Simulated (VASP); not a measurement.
Input of a VASP 6.6.1 run:

File POSCAR:

```
PdSeO
1.0
    3.3791011233      0.0000000000      0.0000000000
   -1.6895505616      2.9263874148      0.0000000000
    0.0000000000      0.0000000000     29.3526821848
Pd O Se
1 1 1
Direct
    0.0000000000      0.0000000000      0.3116441394
    0.3333333333      0.6666666667      0.3434221210
    0.6666666667      0.3333333333      0.2647815351
```

INCAR.step1

```
ALGO = Normal
DIPOL = 0.5 0.5 0.307
EDIFF = 1E-4
ENCUT = 520
GGA = PE
IDIPOL = 3
ISMEAR = 0
LASPH = T
LCHARG = F
LDIPOL = T
LREAL = F
LWAVE = T
NBANDS = 18
NELM = 60
PREC = Accurate
SIGMA = 0.01
```

Contents of INCAR.step2:

```
ALGO = Normal
DIPOL = 0.5 0.5 0.307
EDIFF = 1E-6
ENCUT = 520
IDIPOL = 3
ISIF = 2
ISMEAR = 0
ISTART = 1
LASPH = T
LCHARG = T
LDIPOL = T
LELF = T
LMIXTAU = T
LREAL = F
LVACPOTAV = T
LVHAR = T
LWAVE = F
METAGGA = R2SCAN
NBANDS = 18
NELM = 60
PREC = Accurate
SIGMA = 0.01
```

File KPOINTS:

```
k-points
0
Gamma
  12 12 1
```

Potentials or basis: VASP PAW PBE potentials, release 64 (Pd, O, Se).

Launch:

```console
$ cat potpaw_PBE.64/Pd/POTCAR potpaw_PBE.64/O/POTCAR potpaw_PBE.64/Se/POTCAR > POTCAR
$ cp INCAR.step1 INCAR
$ mpirun -np 1 vasp_std > vasp.out
$ cp INCAR.step2 INCAR
$ mpirun -np 1 vasp_std > vasp.out
```

Task: What does it give for the band gap on the k mesh?

Result: 0.52 eV (least direct gap 1.19 eV).

Task: Estimate the largest force.

Result: 0.033 eV/Å.

Forces on the atoms (eV/Å):
```
Pd   0.000  0.000  0.014
O    0.000  0.000  0.019
Se   0.000  0.000 -0.033
```

Caveat: semilocal functionals underestimate gaps, and a narrow one can read as zero; the PAW data sets were made with another functional, which shifts forces and pressure a little.

The r2SCAN single point behind this (3 atoms in its input) needed 6.8 min of wall time on one MPI rank of Intel Xeon 6975P-C (Granite Rapids). The host was shared, so the time is rough.
